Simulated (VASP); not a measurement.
# Zr3Si2 (Cmmm) in VASP: single point with PBE

Aim: the single point of Zr3Si2 with PBE.

All numbers are computed with VASP 6.6.1; they aren't measurements. Logs are shortened: lines on timing, memory, paths and dates and some standing lists are left out, and cuts for length are marked.

**1. The cell of the first run**

Symmetry: Cmmm, No. 65, orthorhombic system. Conventional cell: a = 4.176 Å, b = 5.009 Å, c = 9.312 Å, α = 90.00°, β = 90.00°, γ = 90.00°. Within 3.0 Å of Zr (site symmetry mm2) lie 1 Si at 2.28 Å and 1 Zr at 2.38 Å. Zr (site symmetry mmm) has 2 Zr at 2.38 Å within 3.1 Å. Within 2.8 Å of Si (site symmetry mmm) lie 4 Si at 2.09 to 2.50 Å and 2 Zr at 2.28 Å. Si (site symmetry mmm) has 4 Si at 2.09 to 2.50 Å within 2.8 Å.

**2. Single point, PBE**

File INCAR:

```
SYSTEM = Zr3Si2
PREC = Accurate
ENCUT = 520
EDIFF = 1E-6
ISMEAR = 0
SIGMA = 0.1
LREAL = .FALSE.
LASPH = .TRUE.
NELM = 60
ALGO = Normal
ISIF = 2
LWAVE = .FALSE.
LCHARG = .TRUE.
GGA = PE
LELF = .TRUE.
LVHAR = .TRUE.
NBANDS = 30
```

File KPOINTS:

```
regular mesh
0
G
  6 6 2
  0 0 0
```

File POSCAR:

```
Zr3Si2
1.0
    2.0881960900     -2.5043534300      0.0000000000
    2.0881960900      2.5043534300      0.0000000000
    0.0000000000      0.0000000000      9.3124964800
Zr Si
3 2
Direct
    0.5000000000      0.5000000000      0.2448031800
    0.5000000000      0.5000000000      0.7551968200
    0.5000000000      0.5000000000      0.5000000000
    0.5000000000      0.5000000000      0.0000000000
    0.0000000000      0.0000000000      0.0000000000
```

Potentials or basis: VASP PAW PBE potentials, release 64 (Zr_sv, Si).

Started as:

```
cat potpaw_PBE.64/Zr_sv/POTCAR potpaw_PBE.64/Si/POTCAR > POTCAR
mpirun -np 1 vasp_std > vasp.out
```

OUTCAR:

```text
SYSTEM = Zr3Si2
   PREC = Accurate
   ENCUT = 520
   EDIFF = 1E-6
   ISMEAR = 0
   LREAL = .FALSE.
   LASPH = .TRUE.
   NELM = 60
   ISIF = 2
   GGA = PE

 ion  position               nearest neighbor table
   1  0.500  0.500  0.245-   4 2.28   3 2.38   5 3.09   5 3.09   5 3.39   5 3.39
   2  0.500  0.500  0.755-   4 2.28   3 2.38   5 3.09   5 3.09   5 3.39   5 3.39
   3  0.500  0.500  0.500-   1 2.38   2 2.38
   4  0.500  0.500  0.000-   5 2.09   5 2.09   1 2.28   2 2.28   5 2.50   5 2.50
   5  0.000  0.000  0.000-   4 2.09   4 2.09   4 2.50   4 2.50   1 3.09   1 3.09   2 3.09   2 3.09
                             2 3.39   1 3.39   1 3.39   2 3.39

  LATTYP: Found a base centered orthorhombic cell.
 ALAT       =     4.1763921800
 B/A-ratio  =     1.1992903550
 C/A-ratio  =     2.2297945400

  Lattice vectors:

 A1 = (   2.0881960900,  -2.5043534300,   0.0000000000)
 A2 = (   2.0881960900,   2.5043534300,   0.0000000000)
 A3 = (   0.0000000000,   0.0000000000,   9.3124964800)

Analysis of symmetry for initial positions (statically):
=====================================================================
 Subroutine PRICEL returns:
 Original cell was already a primitive cell.

 Routine SETGRP: Setting up the symmetry group for a
 base centered orthorhombic supercell.

 Subroutine GETGRP returns: Found  8 space group operations
 (whereof  8 operations were pure point group operations)
 out of a pool of  8 trial point group operations.

The static configuration has the point symmetry D_2h.

Analysis of symmetry for dynamics (positions and initial velocities):
=====================================================================
 Subroutine PRICEL returns:
 Original cell was already a primitive cell.

 Routine SETGRP: Setting up the symmetry group for a
 base centered orthorhombic supercell.

 Subroutine GETGRP returns: Found  8 space group operations
 (whereof  8 operations were pure point group operations)
 out of a pool of  8 trial point group operations.

The dynamic configuration has the point symmetry D_2h.

 Subroutine INISYM returns: Found  8 space group operations
 (whereof  8 operations are pure point group operations),
 and found     1 'primitive' translations

----------------------------------------------------------------------------------------

                                     Primitive cell

  volume of cell :      97.4009

  direct lattice vectors                    reciprocal lattice vectors
     2.088196090 -2.504353430  0.000000000     0.239441115 -0.199652331  0.000000000
     2.088196090  2.504353430  0.000000000     0.239441115  0.199652331  0.000000000
     0.000000000  0.000000000  9.312496480     0.000000000  0.000000000  0.107382591

  length of vectors
     3.260728295  3.260728295  9.312496480     0.311758081  0.311758081  0.107382591

  position of ions in fractional coordinates (direct lattice)
     0.500000000  0.500000000  0.244803180
     0.500000000  0.500000000  0.755196820
     0.500000000  0.500000000  0.500000000
     0.500000000  0.500000000  0.000000000
     0.000000000  0.000000000  0.000000000

  ion indices of the primitive-cell ions
   primitive index   ion index
                 1           1
                 2           2
                 3           3
                 4           4
                 5           5

----------------------------------------------------------------------------------------

 KPOINTS: regular mesh

Automatic generation of k-mesh.
 Grid dimensions read from file:
 generate k-points for:    6    6    2

 Generating k-lattice:

  Cartesian coordinates                     Fractional coordinates (reciprocal lattice)
     0.039906852 -0.033275389  0.000000000     0.166666667  0.000000000  0.000000000
     0.039906852  0.033275389  0.000000000     0.000000000  0.166666667  0.000000000
     0.000000000  0.000000000  0.053691295     0.000000000  0.000000000  0.500000000

  Length of vectors
     0.051959680  0.051959680  0.053691295

  Shift w.r.t. Gamma in fractional coordinates (k-lattice)
     0.000000000  0.000000000  0.000000000

 Subroutine IBZKPT returns following result:
 ===========================================

 Found     26 irreducible k-points:

 Following reciprocal coordinates:
            Coordinates               Weight
  0.000000  0.000000  0.000000      1.000000
  0.166667 -0.000000  0.000000      4.000000
  0.333333  0.000000  0.000000      4.000000
  0.500000 -0.000000  0.000000      2.000000
  0.166667  0.166667  0.000000      2.000000
  0.333333  0.166667  0.000000      4.000000
[... 16 lines left out ...]
  0.333333  0.333333  0.500000      2.000000
  0.500000  0.333333  0.500000      4.000000
 [... further k-points ...]
   k-points           NKPTS =     26   k-points in BZ     NKDIM =     26   number of bands    NBANDS=     30
   number of dos      NEDOS =    301   number of ions     NIONS =      5
   total plane-waves  NPLWV =  40320
   dimension x,y,z NGX =    24 NGY =   24 NGZ =   70
   dimension x,y,z NGXF=    48 NGYF=   48 NGZF=  140
   ions per type =               3   2
   NGX,Y,Z   is equivalent  to a cutoff of  12.24, 12.24, 12.50 a.u.
   NGXF,Y,Z  is equivalent  to a cutoff of  24.47, 24.47, 24.99 a.u.
 SYSTEM =  Zr3Si2
   PREC   = accura    normal or accurate (medium, high low for compatibility)
   ISTART =      0    job   : 0-new  1-cont  2-samecut
   ICHARG =      2    charge: 1-file 2-atom 10-const
   ISPIN  =      1    spin polarized calculation?
   LNONCOLLINEAR =      F non collinear calculations
   LSORBIT =      F    spin-orbit coupling
   LASPH  =      T    aspherical Exc in radial PAW
   ENCUT  =  520.0 eV  38.22 Ry    6.18 a.u.   6.06  6.06 17.32*2*pi/ulx,y,z
   NELM   =     60;   NELMIN=  2; NELMDL= -5     # of ELM steps
   EDIFF  = 0.1E-05   stopping-criterion for ELM
   LREAL  =      F    real-space projection
   EDIFFG = 0.1E-04   stopping-criterion for IOM
   NSW    =      0    number of steps for IOM
   IBRION =     -1    ionic relax: 0-MD 1-quasi-New 2-CG
   NFREE  =      0    steps in history (QN), initial steepest desc. (CG)
   ISIF   =      2    stress and relaxation
   ISYM   =      2    0-nonsym 1-usesym 2-fastsym
   POTIM  = 0.5000    time-step for ionic-motion
   TEBEG  =    0.0;   TEEND  =   0.0 temperature during run
   PSTRESS=    0.0 pullay stress
   NELECT =      44.0000    total number of electrons
   NUPDOWN=      -1.0000    fix difference up-down
   EMIN   =  10.00;   EMAX   =-10.00  energy-range for DOS
   EFERMI =   0.00;   METHOD = LEGACY
   ISMEAR =     0;   SIGMA  =   0.10  broadening in eV -4-tet -1-fermi 0-gaus
   EFERMI_NEDOS =   21; number of points for ismear=-14 and -15
   IALGO  =     38    algorithm
   IMIX   =      4    mixing-type and parameters
     AMIX     =   0.40;   BMIX     =  1.00
     AMIX_MAG =   1.60;   BMIX_MAG =  1.00
  volume/ion in A,a.u.               =      19.48       131.46
  Fermi-wavevector in a.u.,A,eV,Ry     =   1.256140  2.373760 21.468466  1.577888
  Thomas-Fermi vector in A             =   2.389863
   LORBIT       =      0    0 simple, 1 ext, 2 COOP (PROOUT), +10 PAW based schemes
   GGA     = PE    functional components
   LHFCALC =     F    Hartree Fock is set to
   AEXX    =    0.0000 exact exchange contribution
   IVDW    =     0    specifies the selected vdW correction
   LEPSILON=     F    determine dielectric tensor
   LRPA    =     F    only Hartree local field effects (RPA)
 non-spin polarized calculation
 Gauss-broadening in eV      SIGMA  =   0.10
  energy-cutoff  :      520.00
  volume of cell :       97.40
 maximum number of plane-waves:      2642
   NGX = 13   NGY = 13   NGZ = 35

 number of electron      44.0000001 magnetization

 Free energy of the ion-electron system (eV)
  ---------------------------------------------------
  ext. energy  EPLUGINS =         0.00000000
  ---------------------------------------------------
  free energy    TOTEN  =       -30.55763247 eV

  energy without entropy =      -30.53417893  energy(sigma->0) =      -30.54590570

 E-fermi :   9.1109     XC(G=0): -10.9488

 val. band max:        9.0767066661   @ k =   0.3333   0.3333   0.0000
 cond. band min:       9.1153684770   @ k =  -0.3333   0.1667   0.0000
 fundamental gap:      0.0386618109
 Fermi energy:         9.1108821342

 k-point     1 :       0.0000    0.0000    0.0000
  band No.  band energies     occupation
      1     -39.8081      2.00000
      2     -39.3914      2.00000
      3     -39.0877      2.00000
      4     -19.5507      2.00000
      5     -17.8912      2.00000
      6     -17.5429      2.00000
[... 22 lines left out ...]
     29      12.3966      0.00000
     30      12.6550      0.00000

 k-point     2 :       0.1667   -0.0000    0.0000
  band No.  band energies     occupation
      1     -39.7979      2.00000
      2     -39.3815      2.00000
      3     -39.0785      2.00000
      4     -19.5355      2.00000
      5     -17.8759      2.00000
      6     -17.6330      2.00000
[... 22 lines left out ...]
     29      12.3486      0.00000
     30      12.4284      0.00000

 k-point     3 :       0.3333    0.0000    0.0000
  band No.  band energies     occupation
      1     -39.7775      2.00000
      2     -39.3617      2.00000
      3     -39.0599      2.00000
      4     -19.5050      2.00000
      5     -17.8654      2.00000
      6     -17.8442      2.00000
[... 22 lines left out ...]
     29      12.1728      0.00000
     30      12.8396      0.00000

 k-point     4 :       0.5000   -0.0000    0.0000
  band No.  band energies     occupation
      1     -39.7673      2.00000
      2     -39.3518      2.00000
      3     -39.0506      2.00000
      4     -19.4896      2.00000
      5     -17.9802      2.00000
      6     -17.8289      2.00000
[... 616 lines left out ...]
     29      11.5108      0.00000
     30      11.6665      0.00000

 k-point    23 :       0.3333    0.3333    0.5000
  band No.  band energies     occupation
      1     -39.7477      2.00000
      2     -39.3342      2.00000
      3     -39.0323      2.00000
      4     -19.4722      2.00000
      5     -17.8390      2.00000
      6     -17.8138      2.00000
[... 22 lines left out ...]
     29      12.4874      0.00000
     30      12.6425      0.00000

 k-point    24 :       0.5000    0.3333    0.5000
  band No.  band energies     occupation
      1     -39.7385      2.00000
      2     -39.3252      2.00000
      3     -39.0239      2.00000
      4     -19.4594      2.00000
      5     -17.9382      2.00000
      6     -17.7965      2.00000
[... 22 lines left out ...]
     29      13.0107      0.00000
     30      13.0891      0.00000

 [... further k-points ...]

------------------------ aborting loop because EDIFF is reached ----------------------------------------

  FORCE on cell =-STRESS in cart. coord.  units (eV):
  Direction    XX          YY          ZZ          XY          YZ          ZX
  --------------------------------------------------------------------------------------
  -------------------------------------------------------------------------------------
  Total       13.2793250      0.9676404     26.0693872     -0.0000000      0.0000000      0.0000000
  in kB      218.4356749     15.9170119    428.8233153     -0.0000000      0.0000000      0.0000000
  external PRESSURE =     221.0586674 kB  Pullay stress =       0.0000000 kB

 VOLUME and BASIS-vectors are now :
 -----------------------------------------------------------------------------
  energy-cutoff  :      520.00
  volume of cell :       97.40
      direct lattice vectors                 reciprocal lattice vectors
     2.088196090 -2.504353430  0.000000000     0.239441115 -0.199652331  0.000000000
     2.088196090  2.504353430  0.000000000     0.239441115  0.199652331  0.000000000
     0.000000000  0.000000000  9.312496480     0.000000000  0.000000000  0.107382591

 POSITION                                       TOTAL-FORCE (eV/Angst)
 -----------------------------------------------------------------------------------
      2.08820      0.00000      2.27973         0.000000     -0.000000      0.423499
      2.08820      0.00000      7.03277        -0.000000     -0.000000     -0.423499
      2.08820      0.00000      4.65625        -0.000000      0.000000      0.000000
      2.08820      0.00000      0.00000        -0.000000     -0.000000      0.000000
      0.00000      0.00000      0.00000        -0.000000     -0.000000      0.000000
 -----------------------------------------------------------------------------------
    total drift:                               -0.000000     -0.000000     -0.000000

  FREE ENERGIE OF THE ION-ELECTRON SYSTEM (eV)
  ---------------------------------------------------
  free  energy   TOTEN  =       -30.5576324708 eV

  energy  without entropy=      -30.5341789274  energy(sigma->0) =      -30.54590570
```

Run time: 69 s. Hardware: 1 thread of Intel Xeon Platinum 8259CL at 2.50GHz (Skylake/Cascade Lake), shared host; peak memory 0.22 GiB.

What came out:

| Item | Value |
| --- | --- |
| Free energy | -30.5576 eV |
| Pressure | 22.1 GPa |
| Largest force | 0.423 eV/Å |
| Band gap on the k mesh | zero (band 22 reaches 9.50 eV, above the bottom of band 23 at 8.49 eV) |

Forces on the atoms (eV/Å):
```
Zr   0.000  0.000  0.423
Zr   0.000  0.000 -0.423
Zr   0.000  0.000  0.000
Si   0.000  0.000  0.000
Si   0.000  0.000  0.000
```

Stress tensor (GPa, compression positive):
```
21.84  0.00  0.00
 0.00  1.59  0.00
 0.00  0.00 42.88
```
